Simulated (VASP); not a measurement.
# Be (P6_3/mmc) in VASP: notebook, part 2 of 2

VASP 6.6.1.

## 6. Single point, PBE+D3(BJ)

This run uses another cell than the first one, of 7.43 Å³/atom.

File INCAR:

```
PREC = Accurate ; ENCUT = 600
EDIFF = 1E-6 ; ISMEAR = -1
SIGMA = 0.15 ; LREAL = False
LASPH = True ; NELM = 120
ALGO = Normal ; ISIF = 2
LWAVE = False ; LCHARG = False
GGA = PE ; IVDW = 12
NBANDS = 9 ; GGA_COMPAT = False
```

File KPOINTS:

```
Automatic mesh
0
Gamma
  21 21 12
```

File POSCAR:

```
Be
1.0
    2.2150959222      0.0000000000      0.0000000000
   -1.1075479611      1.9183293404      0.0000000000
    0.0000000000      0.0000000000      3.4984359906
Be
2
Direct
    0.3333333333      0.6666666667      0.2500000000
    0.6666666667      0.3333333333      0.7500000000
```

Potentials or basis: VASP PAW PBE potentials, release 64 (Be).

Command:

```console
$ cat potpaw_PBE.64/Be/POTCAR > POTCAR
$ mpirun -np 1 vasp_std > vasp.out
```

OUTCAR:

```text
PREC = Accurate
   ENCUT = 600
   EDIFF = 1E-6
   ISMEAR = -1
   LREAL = False
   LASPH = True
   NELM = 120
   ISIF = 2
   GGA = PE
   IVDW = 12
 IVDW          = 12

 ion  position               nearest neighbor table
   1  0.333  0.667  0.250-   2 2.17   2 2.17   2 2.17   2 2.17   2 2.17   2 2.17
   2  0.667  0.333  0.750-   1 2.17   1 2.17   1 2.17   1 2.17   1 2.17   1 2.17

  LATTYP: Found a hexagonal cell.
 ALAT       =     2.2150959222
 C/A-ratio  =     1.5793609457

  Lattice vectors:

 A1 = (   2.2150959222,   0.0000000000,   0.0000000000)
 A2 = (  -1.1075479611,   1.9183293404,   0.0000000000)
 A3 = (   0.0000000000,   0.0000000000,   3.4984359906)

Analysis of symmetry for initial positions (statically):
=====================================================================
 Subroutine PRICEL returns:
 Original cell was already a primitive cell.

 Routine SETGRP: Setting up the symmetry group for a
 hexagonal supercell.

 Subroutine GETGRP returns: Found 24 space group operations
 (whereof 12 operations were pure point group operations)
 out of a pool of 24 trial point group operations.

The static configuration has the point symmetry D_3d.
 The point group associated with its full space group is D_6h.

Analysis of symmetry for dynamics (positions and initial velocities):
=====================================================================
 Subroutine PRICEL returns:
 Original cell was already a primitive cell.

 Routine SETGRP: Setting up the symmetry group for a
 hexagonal supercell.

 Subroutine GETGRP returns: Found 24 space group operations
 (whereof 12 operations were pure point group operations)
 out of a pool of 24 trial point group operations.

The dynamic configuration has the point symmetry D_3d.
 The point group associated with its full space group is D_6h.

 Subroutine INISYM returns: Found 24 space group operations
 (whereof 12 operations are pure point group operations),
[... 119 lines left out ...]
  Thomas-Fermi vector in A             =   2.192147
   LORBIT       =      0    0 simple, 1 ext, 2 COOP (PROOUT), +10 PAW based schemes
   GGA     = PE    functional components
   LHFCALC =     F    Hartree Fock is set to
   AEXX    =    0.0000 exact exchange contribution
   IVDW    =    12    specifies the selected vdW correction
   LEPSILON=     F    determine dielectric tensor
   LRPA    =     F    only Hartree local field effects (RPA)
 non-spin polarized calculation
  energy-cutoff  :      600.00
  volume of cell :       14.87
 maximum number of plane-waves:       515
 NGX is ok and might be reduce to    18

 number of electron       4.0000000 magnetization

 Free energy of the ion-electron system (eV)
  ---------------------------------------------------
  ext. energy  EPLUGINS =         0.00000000
  ---------------------------------------------------
  free energy    TOTEN  =        -7.51227507 eV

  energy without entropy =       -7.50025443  energy(sigma->0) =       -7.50626475

 E-fermi :   7.5962     XC(G=0): -10.8104

 val. band max:        7.5773947032   @ k =   0.3333   0.0476   0.0000
 cond. band min:       7.6163390963   @ k =   0.3333   0.2857   0.0833
 fundamental gap:      0.0389443931
 Fermi energy:         7.5962054167

 k-point     1 :       0.0000    0.0000    0.0000
  band No.  band energies     occupation
      1      -4.1512      2.00000
      2       2.8456      2.00000
      3       8.8173      0.00058
      4      24.3953      0.00000
      5      24.3953      0.00000
      6      27.3512      0.00000
      7      27.3512      0.00000
      8      29.4664      0.00000
      9      35.7354      0.00000
[... 265 lines left out ...]
 k-point    24 :       0.1905    0.0952    0.0000
  band No.  band energies     occupation
      1      -2.2761      2.00000
      2       5.3352      2.00000
      3       9.0397      0.00013
      4      16.2091      0.00000
      5      18.6453      0.00000
      6      24.5874      0.00000
      7      25.4499      0.00000
      8      26.4885      0.00000
      9      30.3368      0.00000

 [... further k-points ...]

------------------------ aborting loop because EDIFF is reached ----------------------------------------

 Edisp (eV)   -0.75712

 E8    (eV) :    -0.2625

  FORCE on cell =-STRESS in cart. coord.  units (eV):
  Direction    XX          YY          ZZ          XY          YZ          ZX
  --------------------------------------------------------------------------------------
  -------------------------------------------------------------------------------------
  Total       0.01730     0.01730     0.02169     0.00000     0.00000     0.00000
  in kB       1.86498     1.86498     2.33716     0.00000     0.00000     0.00000
  external pressure =        2.02 kB  Pullay stress =        0.00 kB

 VOLUME and BASIS-vectors are now :
 -----------------------------------------------------------------------------
  energy-cutoff  :      600.00
  volume of cell :       14.87
      direct lattice vectors                 reciprocal lattice vectors
     2.215095922  0.000000000  0.000000000     0.451447718  0.260643462  0.000000000
    -1.107547961  1.918329340  0.000000000     0.000000000  0.521286923  0.000000000
     0.000000000  0.000000000  3.498435991     0.000000000  0.000000000  0.285842017

 POSITION                                       TOTAL-FORCE (eV/Angst)
 -----------------------------------------------------------------------------------
     -0.00000      1.27889      0.87461         0.000000     -0.000000      0.000000
      1.10755      0.63944      2.62383        -0.000000      0.000000      0.000000
 -----------------------------------------------------------------------------------
    total drift:                                0.000000     -0.000000      0.000000

  FREE ENERGIE OF THE ION-ELECTRON SYSTEM (eV)
  ---------------------------------------------------
  free  energy   TOTEN  =        -8.2693963068 eV

  energy  without entropy=       -8.2573756692  energy(sigma->0) =       -8.26338599
```

stdout:

```text
POSCAR found type information on POSCAR Be
 POSCAR found :  1 types and       2 ions
 scaLAPACK will be used
 LDA part: xc-table for (Slater+PW92), standard interpolation
 POSCAR, INCAR and KPOINTS ok, starting setup
 FFT: planning ... GRIDC
 FFT: planning ... GRID_SOFT
 FFT: planning ... GRID
 WAVECAR not read
 entering main loop
```

Wall time 17 s (1 thread of Intel Xeon 8481C, shared host); peak memory 0.17 GiB.

Results:

```
Free energy                : -8.2694 eV
Pressure                   : 0.2 GPa
Band gap on the k mesh     : zero (bands 2 and 3 overlap by 2.15 eV)
Dispersion energy per atom : -0.379 eV
```

Levels at points of the mesh, in eV from the Fermi level:
```csv
k point,band 1,band 2,band 3,band 4,band 5,band 6
"(0.00, 0.00, 0.00)",-11.75,-4.75,1.22,16.80,16.80,19.75
"(0.00, 0.00, 0.50)",-9.54,-9.54,11.09,11.09,18.53,18.53
```

## 7. The runs side by side

```csv
task,cell,smearing,gap on the mesh (eV),pressure (GPa)
relaxation of shape and atoms at fixed volume,"relaxed from a = 2.192, b = 2.192, c = 3.464 Å, angles 90.0, 90.0, 120.0°, 2 atoms",gaussian 0.1 eV,none,4.5
single point,"a = 2.237, b = 2.237, c = 3.532 Å, angles 90.0, 90.0, 120.0°, 2 atoms",gaussian 0.1 eV,none,-3.6
single point,"a = 2.167, b = 2.167, c = 3.433 Å, angles 90.0, 90.0, 120.0°, 2 atoms",gaussian 0.1 eV,none,9.4
single point,"a = 2.214, b = 2.214, c = 3.500 Å, angles 90.0, 90.0, 120.0°, 2 atoms",gaussian 0.1 eV,none,0.2
single point,"a = 2.215, b = 2.215, c = 3.498 Å, angles 90.0, 90.0, 120.0°, 2 atoms",fermi-dirac 0.15 eV,none,0.2
```

Alike in all rows: level PBE+D3(BJ); potentials or basis VASP PAW PBE potentials, release 64 (Be); no spin polarisation; k mesh 21 × 21 × 12; cutoff (eV) 600.

Caveats: the cell stands under tension (at least some runs); the cell stands under pressure (at least some runs).

Total energies depend on the potentials used, so only differences within one code and one set of settings carry meaning.

The gap in the log of VASP goes by the Fermi energy; the results here count the filled bands.